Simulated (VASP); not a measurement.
A run of VASP 6.6.1 is set up as follows.

Contents of INCAR:

```
ALGO     = Normal         # electronic algorithm
EDIFF    = 1E-6           # SCF threshold, eV
ENCUT    = 500            # plane-wave cutoff, eV
GGA      = PE             # functional
GGA_COMPAT= False        
ISIF     = 2              # what is computed and relaxed
ISMEAR   = 0              # smearing method
LASPH    = True           # aspherical terms in the spheres
LCHARG   = False          # write CHGCAR
LREAL    = False          # projectors in reciprocal space
LWAVE    = False          # write WAVECAR
NBANDS   = 24             # bands
NELM     = 120            # most SCF steps
PREC     = Accurate       # precision mode
SIGMA    = 0.2            # smearing width, eV
```

Contents of KPOINTS:

```
k-points
0
Gamma
  4 4 4
```

The input POSCAR:

```
AlBSb3P2
1.0
    3.4683823090      2.0024714597      3.8993978374
   -3.4683823090      2.0024714597      3.8993978374
    0.0000000000     -4.0049429195      3.8993978374
Al B Sb P
1 1 3 2
Direct
    0.0000000000      0.0000000000      0.0000000000
    0.5000000000      0.5000000000      0.5000000000
    0.5000000000      0.5000000000      0.0000000000
    0.0000000000      0.5000000000      0.5000000000
    0.5000000000      0.0000000000      0.5000000000
    0.8110781796      0.8110781796      0.8110781796
    0.1889218204      0.1889218204      0.1889218204
```

Potentials or basis: VASP PAW PBE potentials, release 64 (Al, B, Sb, P).

Command:

```bash
$ cat potpaw_PBE.64/Al/POTCAR potpaw_PBE.64/B/POTCAR potpaw_PBE.64/Sb/POTCAR potpaw_PBE.64/P/POTCAR > POTCAR
$ mpirun -np 1 vasp_std > vasp.out
```

(1) What does it give for the largest force?

(2) Estimate the band gap on the k mesh.

(3) Estimate the pressure.

Results:

(1) 0.031 eV/Å.

(2) zero (an odd number of electrons rules out a gap without spin polarisation).

(3) 0.2 GPa.

Caveat: spin-orbit coupling is left out, which moves the levels of the heavy elements; an odd number of electrons without spin polarisation forces a metal; a magnetic or distorted state may lie lower.

Run time: the PBE single point behind this (7 atoms in its input) took 50 s on one MPI rank of Intel Xeon (Emerald Rapids). The host was shared with other jobs, which can slow a run.
